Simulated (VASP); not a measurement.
Input of a VASP 6.6.1 run:

The input INCAR:

```
  PREC = Accurate
  ENCUT = 520
  EDIFF = 1E-6
  ISMEAR = 0
  SIGMA = 0.15
  LREAL = F
  LASPH = T
  NELM = 100
  ALGO = Normal
  ISIF = 2
  LWAVE = F
  LCHARG = F
  GGA = CA
  NBANDS = 16
```

File KPOINTS:

```
Automatic mesh
0
Gamma
  16 16 16
```

File POSCAR:

```
GaSb
1.0
   -2.6454500000      2.6454500000      1.4617000000
    2.6454500000     -2.6454500000      1.4617000000
    2.6454500000      2.6454500000     -1.4617000000
Ga Sb
1 1
Direct
    0.2500000000      0.7500000000      0.5000000000
    0.0000000000      0.0000000000      0.0000000000
```

Potentials or basis: VASP PAW LDA potentials, release 64 (Ga_d, Sb).

Launch:

```console
$ cat potpaw_LDA.64/Ga_d/POTCAR potpaw_LDA.64/Sb/POTCAR > POTCAR
$ mpirun -np 1 vasp_std > vasp.out
```

Question: Estimate the pressure.

Answer: 7.1 GPa.

Question: Estimate the band gap on the k mesh.

Answer: Zero (bands 9 and 10 overlap by 5.34 eV).

Stress tensor (GPa, compression positive):
```
6.07 0.00 0.00
0.00 6.07 0.00
0.00 0.00 9.02
```

Caveat: the cell stands under pressure; spin-orbit coupling is left out, which moves the levels of the heavy elements.

Cost: the LDA single point behind this (2 atoms in its input) took 82 s on one MPI rank of Intel Xeon 6975P-C (Granite Rapids). The host was shared, so the time is rough.
